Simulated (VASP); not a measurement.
# Mo (Im-3m) in VASP: single point with PBE

Aim: the single point of Mo with PBE.

Program: VASP 6.6.1. These are calculated values, not measurements. Logs are shortened: lines on timing, memory, paths and dates and some standing lists are left out, and cuts for length are marked.

## Step 1: The cell of the first run

The structure is cubic, space group Im-3m (No. 229). Conventional cell: a = 3.163 Å, b = 3.163 Å, c = 3.163 Å, α = 90.00°, β = 90.00°, γ = 90.00°. Mo (site symmetry m-3m) has 14 Mo at 2.74 to 3.16 Å within 3.6 Å.

## Step 2: Single point, PBE

Input file INCAR:

```
SYSTEM = Mo
  PREC = Accurate
  ENCUT = 500
  EDIFF = 1E-6
  ISMEAR = -1
  SIGMA = 0.1
  LREAL = .False.
  LASPH = .True.
  NELM = 120
  ALGO = Normal
  ISIF = 2
  LWAVE = .False.
  LCHARG = .False.
  GGA = PE
  NBANDS = 13
  GGA_COMPAT = .False.
```

Input file KPOINTS:

```
regular mesh
0
Gamma
  14 14 14
  0 0 0
```

Input file POSCAR:

```
Mo
1.0
   -1.5813939357      1.5813939357      1.5813939357
    1.5813939357     -1.5813939357      1.5813939357
    1.5813939357      1.5813939357     -1.5813939357
Mo
1
Direct
    0.0000000000      0.0000000000      0.0000000000
```

Potentials or basis: VASP PAW PBE potentials, release 64 (Mo_sv).

Started as:

```sh
$ cat potpaw_PBE.64/Mo_sv/POTCAR > POTCAR
$ mpirun -np 1 vasp_std > vasp.out
```

OUTCAR:

```text
SYSTEM = Mo
   PREC = Accurate
   ENCUT = 500
   EDIFF = 1E-6
   ISMEAR = -1
   LREAL = .False.
   LASPH = .True.
   NELM = 120
   ISIF = 2
   GGA = PE

 ion  position               nearest neighbor table
   1  0.000  0.000  0.000-

  LATTYP: Found a body centered cubic cell.
 ALAT       =     3.1627878714

  Lattice vectors:

 A1 = (  -1.5813939357,   1.5813939357,   1.5813939357)
 A2 = (   1.5813939357,  -1.5813939357,   1.5813939357)
 A3 = (   1.5813939357,   1.5813939357,  -1.5813939357)

Analysis of symmetry for initial positions (statically):
=====================================================================
 Subroutine PRICEL returns:
 Original cell was already a primitive cell.

 Routine SETGRP: Setting up the symmetry group for a
 body centered cubic supercell.

 Subroutine GETGRP returns: Found 48 space group operations
 (whereof 48 operations were pure point group operations)
 out of a pool of 48 trial point group operations.

The static configuration has the point symmetry O_h .

Analysis of symmetry for dynamics (positions and initial velocities):
=====================================================================
 Subroutine PRICEL returns:
 Original cell was already a primitive cell.

 Routine SETGRP: Setting up the symmetry group for a
 body centered cubic supercell.

 Subroutine GETGRP returns: Found 48 space group operations
 (whereof 48 operations were pure point group operations)
 out of a pool of 48 trial point group operations.

The dynamic configuration has the point symmetry O_h .

 Subroutine INISYM returns: Found 48 space group operations
 (whereof 48 operations are pure point group operations),
 and found     1 'primitive' translations

----------------------------------------------------------------------------------------

                                     Primitive cell

  volume of cell :      15.8190

  direct lattice vectors                    reciprocal lattice vectors
    -1.581393936  1.581393936  1.581393936     0.000000000  0.316176753  0.316176753
     1.581393936 -1.581393936  1.581393936     0.316176753  0.000000000  0.316176753
     1.581393936  1.581393936 -1.581393936     0.316176753  0.316176753  0.000000000

  length of vectors
     2.739054643  2.739054643  2.739054643     0.447141452  0.447141452  0.447141452

  position of ions in fractional coordinates (direct lattice)
     0.000000000  0.000000000  0.000000000

  ion indices of the primitive-cell ions
   primitive index   ion index
                 1           1

----------------------------------------------------------------------------------------

 KPOINTS: regular mesh

Automatic generation of k-mesh.
 Grid dimensions read from file:
 generate k-points for:   14   14   14

 Generating k-lattice:

  Cartesian coordinates                     Fractional coordinates (reciprocal lattice)
     0.000000000  0.022584054  0.022584054     0.071428571  0.000000000  0.000000000
     0.022584054  0.000000000  0.022584054     0.000000000  0.071428571  0.000000000
     0.022584054  0.022584054  0.000000000     0.000000000  0.000000000  0.071428571

  Length of vectors
     0.031938675  0.031938675  0.031938675

  Shift w.r.t. Gamma in fractional coordinates (k-lattice)
     0.000000000  0.000000000  0.000000000

 Subroutine IBZKPT returns following result:
 ===========================================

 Found    104 irreducible k-points:

 Following reciprocal coordinates:
            Coordinates               Weight
  0.000000  0.000000  0.000000      1.000000
  0.071429  0.000000  0.000000     12.000000
  0.142857  0.000000  0.000000     12.000000
  0.214286  0.000000  0.000000     12.000000
  0.285714  0.000000  0.000000     12.000000
  0.357143  0.000000  0.000000     12.000000
[... 16 lines left out ...]
  0.285714  0.285714  0.000000     24.000000
  0.357143  0.285714  0.000000     24.000000
 [... further k-points ...]
   k-points           NKPTS =    104   k-points in BZ     NKDIM =    104   number of bands    NBANDS=     13
   number of dos      NEDOS =    301   number of ions     NIONS =      1
   total plane-waves  NPLWV =   8000
   dimension x,y,z NGX =    20 NGY =   20 NGZ =   20
   dimension x,y,z NGXF=    40 NGYF=   40 NGZF=   40
   ions per type =               1
   NGX,Y,Z   is equivalent  to a cutoff of  12.14, 12.14, 12.14 a.u.
   NGXF,Y,Z  is equivalent  to a cutoff of  24.28, 24.28, 24.28 a.u.
 SYSTEM =  Mo
   PREC   = accura    normal or accurate (medium, high low for compatibility)
   ISTART =      0    job   : 0-new  1-cont  2-samecut
   ICHARG =      2    charge: 1-file 2-atom 10-const
   ISPIN  =      1    spin polarized calculation?
   LNONCOLLINEAR =      F non collinear calculations
   LSORBIT =      F    spin-orbit coupling
   LASPH  =      T    aspherical Exc in radial PAW
   ENCUT  =  500.0 eV  36.75 Ry    6.06 a.u.   4.99  4.99  4.99*2*pi/ulx,y,z
   NELM   =    120;   NELMIN=  2; NELMDL= -5     # of ELM steps
   EDIFF  = 0.1E-05   stopping-criterion for ELM
   LREAL  =      F    real-space projection
   EDIFFG = 0.1E-04   stopping-criterion for IOM
   NSW    =      0    number of steps for IOM
   IBRION =     -1    ionic relax: 0-MD 1-quasi-New 2-CG
   NFREE  =      0    steps in history (QN), initial steepest desc. (CG)
   ISIF   =      2    stress and relaxation
   ISYM   =      2    0-nonsym 1-usesym 2-fastsym
   POTIM  = 0.5000    time-step for ionic-motion
   TEBEG  =    0.0;   TEEND  =   0.0 temperature during run
   PSTRESS=    0.0 pullay stress
   NELECT =      14.0000    total number of electrons
   NUPDOWN=      -1.0000    fix difference up-down
   EMIN   =  10.00;   EMAX   =-10.00  energy-range for DOS
   EFERMI =   0.00;   METHOD = LEGACY
   ISMEAR =    -1;   SIGMA  =   0.10  broadening in eV -4-tet -1-fermi 0-gaus
   EFERMI_NEDOS =   21; number of points for ismear=-14 and -15
   IALGO  =     38    algorithm
   IMIX   =      4    mixing-type and parameters
     AMIX     =   0.40;   BMIX     =  1.00
     AMIX_MAG =   1.60;   BMIX_MAG =  1.00
  volume/ion in A,a.u.               =      15.82       106.75
  Fermi-wavevector in a.u.,A,eV,Ry     =   1.571776  2.970227 33.612937  2.470481
  Thomas-Fermi vector in A             =   2.673310
   LORBIT       =      0    0 simple, 1 ext, 2 COOP (PROOUT), +10 PAW based schemes
   GGA     = PE    functional components
   LHFCALC =     F    Hartree Fock is set to
   AEXX    =    0.0000 exact exchange contribution
   IVDW    =     0    specifies the selected vdW correction
   LEPSILON=     F    determine dielectric tensor
   LRPA    =     F    only Hartree local field effects (RPA)
 non-spin polarized calculation
  energy-cutoff  :      500.00
  volume of cell :       15.82
 maximum number of plane-waves:       418
   NGX =  9   NGY =  9   NGZ =  9

 number of electron      14.0000004 magnetization

 Free energy of the ion-electron system (eV)
  ---------------------------------------------------
  ext. energy  EPLUGINS =         0.00000000
  ---------------------------------------------------
  free energy    TOTEN  =       -10.93836945 eV

  energy without entropy =      -10.91009801  energy(sigma->0) =      -10.92423373

 E-fermi :  12.4247     XC(G=0): -13.3249

 val. band max:       12.4218828404   @ k =  -0.2857   0.3571   0.2143
 cond. band min:      12.4297086742   @ k =  -0.2857   0.3571   0.1429
 fundamental gap:      0.0078258338
 Fermi energy:        12.4246749933

 k-point     1 :       0.0000    0.0000    0.0000
  band No.  band energies     occupation
      1     -48.8856      2.00000
      2     -22.1785      2.00000
      3     -22.1785      2.00000
      4     -22.1785      2.00000
      5       5.2063      2.00000
      6      11.0561      2.00000
      7      11.0561      2.00000
      8      11.0561      2.00000
      9      14.0384      0.00000
     10      14.0384      0.00000
     11      27.2167      0.00000
     12      27.2167      0.00000
     13      27.2167      0.00000

 k-point     2 :       0.0714    0.0000    0.0000
  band No.  band energies     occupation
      1     -48.8734      2.00000
      2     -22.2498      2.00000
      3     -22.2005      2.00000
      4     -22.1790      2.00000
      5       5.4284      2.00000
      6      10.9318      2.00000
      7      11.0345      2.00000
      8      11.2642      1.99998
      9      13.8600      0.00000
     10      14.0421      0.00000
     11      27.3789      0.00000
     12      27.5911      0.00000
     13      27.6413      0.00000

 k-point     3 :       0.1429    0.0000    0.0000
  band No.  band energies     occupation
      1     -48.8390      2.00000
      2     -22.4467      2.00000
      3     -22.2619      2.00000
      4     -22.1804      2.00000
      5       6.0396      2.00000
      6      10.6025      2.00000
      7      10.9321      2.00000
      8      11.8744      1.99188
      9      13.5446      0.00003
     10      14.0660      0.00000
     11      27.6833      0.00000
     12      28.5381      0.00000
     13      28.6640      0.00000
[... 305 lines left out ...]
 k-point    23 :       0.2857    0.2857    0.0000
  band No.  band energies     occupation
      1     -48.6115      2.00000
      2     -23.2637      2.00000
      3     -22.9059      2.00000
      4     -22.3396      2.00000
      5       8.5533      2.00000
      6       9.5969      2.00000
      7      10.6536      2.00000
      8      14.0245      0.00000
      9      14.8151      0.00000
     10      20.3496      0.00000
     11      23.1369      0.00000
     12      24.7530      0.00000
     13      29.2010      0.00000

 k-point    24 :       0.3571    0.2857    0.0000
  band No.  band energies     occupation
      1     -48.6035      2.00000
      2     -23.2128      2.00000
      3     -23.0062      2.00000
      4     -22.3467      2.00000
      5       8.5853      2.00000
      6       9.7618      2.00000
      7      10.4991      2.00000
      8      14.2566      0.00000
      9      14.7359      0.00000
     10      21.6542      0.00000
     11      22.4453      0.00000
     12      23.7744      0.00000
     13      29.5133      0.00000

 [... further k-points ...]
[... 5 lines left out ...]
  --------------------------------------------------------------------------------------
  -------------------------------------------------------------------------------------
  Total        0.0517328      0.0517328      0.0517328      0.0000000     -0.0000000      0.0000000
  in kB        5.2395757      5.2395757      5.2395757      0.0000000     -0.0000000      0.0000000
  external PRESSURE =       5.2395757 kB  Pullay stress =       0.0000000 kB

 VOLUME and BASIS-vectors are now :
 -----------------------------------------------------------------------------
  energy-cutoff  :      500.00
  volume of cell :       15.82
      direct lattice vectors                 reciprocal lattice vectors
    -1.581393936  1.581393936  1.581393936     0.000000000  0.316176753  0.316176753
     1.581393936 -1.581393936  1.581393936     0.316176753  0.000000000  0.316176753
     1.581393936  1.581393936 -1.581393936     0.316176753  0.316176753  0.000000000

 POSITION                                       TOTAL-FORCE (eV/Angst)
 -----------------------------------------------------------------------------------
      0.00000      0.00000      0.00000        -0.000000     -0.000000     -0.000000
 -----------------------------------------------------------------------------------
    total drift:                                0.000000     -0.000000     -0.000000

  FREE ENERGIE OF THE ION-ELECTRON SYSTEM (eV)
  ---------------------------------------------------
  free  energy   TOTEN  =       -10.9383694461 eV

  energy  without entropy=      -10.9100980077  energy(sigma->0) =      -10.92423373
```

Wall time 14 s (1 thread of Intel Xeon 8481C, shared host); peak memory 0.13 GiB.

What came out:

| Quantity | Value |
| --- | --- |
| Free energy | -10.9384 eV |
| Pressure | 0.5 GPa |
| Band gap on the k mesh | zero (bands 7 and 8 overlap by 5.25 eV) |
